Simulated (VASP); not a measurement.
Write the native input for VASP 6.6.1 that does the following.

| Property | Result |
| --- | --- |
| Task | single point |
| Functional | r2SCAN |
| Potentials or basis | VASP PAW PBE potentials, release 64 (Zn, O_h) |
| Cutoff | 1480 eV |
| k mesh | 9 × 9 × 6 |
| Occupations | gaussian, width 0.02 eV |
| Spin | no spin polarisation |
| Dipole correction | no |
| Further INCAR settings | ALGO = Normal; EDIFF = 1e-06; NBANDS = 26 |

Crystal: ZnO.

```
CELL_PARAMETERS angstrom
3.20252 0.00000 0.00000
-1.60126 2.77347 0.00000
0.00000 0.00000 5.15872
ATOMIC_POSITIONS crystal
Zn 0.33333 0.66667 0.49969
Zn 0.66667 0.33333 0.99969
O 0.66667 0.33333 0.37932
O 0.33333 0.66667 0.87932
```

These files were run (other wordings do the same):

POSCAR

```
ZnO
1.0
    3.2025236887      0.0000000000      0.0000000000
   -1.6012618444      2.7734668707      0.0000000000
    0.0000000000      0.0000000000      5.1587153749
Zn O
2 2
Direct
    0.3333333333      0.6666666667      0.4996911395
    0.6666666667      0.3333333333     -0.0003088605
    0.6666666667      0.3333333333      0.3793188605
    0.3333333333      0.6666666667      0.8793188605
```

INCAR.step1

```
SYSTEM = ZnO
ALGO     = Normal         ! electronic algorithm
EDIFF    = 1E-5           ! SCF threshold, eV
ENCUT    = 1480           ! plane-wave cutoff, eV
GGA      = PE             ! functional
GGA_COMPAT= .False.      
ISMEAR   = 0              ! smearing method
LASPH    = .True.         ! aspherical terms in the spheres
LCHARG   = .False.        ! write CHGCAR
LREAL    = .False.        ! projectors in reciprocal space
LWAVE    = .True.         ! write WAVECAR
NBANDS   = 26             ! bands
NELM     = 120            ! most SCF steps
PREC     = Accurate       ! precision mode
SIGMA    = 0.02           ! smearing width, eV
```

INCAR.step2

```
SYSTEM = ZnO
ALGO     = Normal         ! electronic algorithm
EDIFF    = 1E-6           ! SCF threshold, eV
ENCUT    = 1480           ! plane-wave cutoff, eV
GGA_COMPAT= .False.      
ISIF     = 2              ! what is computed and relaxed
ISMEAR   = 0              ! smearing method
ISTART   = 1            
LASPH    = .True.         ! aspherical terms in the spheres
LCHARG   = .False.        ! write CHGCAR
LMIXTAU  = .True.       
LREAL    = .False.        ! projectors in reciprocal space
LWAVE    = .False.        ! write WAVECAR
METAGGA  = R2SCAN         ! meta-GGA
NBANDS   = 26             ! bands
NELM     = 120            ! most SCF steps
PREC     = Accurate       ! precision mode
SIGMA    = 0.02           ! smearing width, eV
```

KPOINTS

```
k-points
0
Gamma
  9 9 6
  0 0 0
```

Potentials or basis: VASP PAW PBE potentials, release 64 (Zn, O_h).

Run with:

```sh
$ cat potpaw_PBE.64/Zn/POTCAR potpaw_PBE.64/O_h/POTCAR > POTCAR
$ cp INCAR.step1 INCAR
$ mpirun -np 1 vasp_std > vasp.out
$ cp INCAR.step2 INCAR
$ mpirun -np 1 vasp_std > vasp.out
```

It gave:

```yaml
Pressure: 5.9 GPa
Band_gap_on_the_k_mesh: 1.28 eV
```

Caveat: the cell stands under pressure; the PAW data sets were made with another functional, which shifts forces and pressure a little.

Wall time 11 min on 1 thread of Intel(R) Xeon(R) 6975P-C (Granite Rapids) (shared host), peak memory 0.52 GiB.
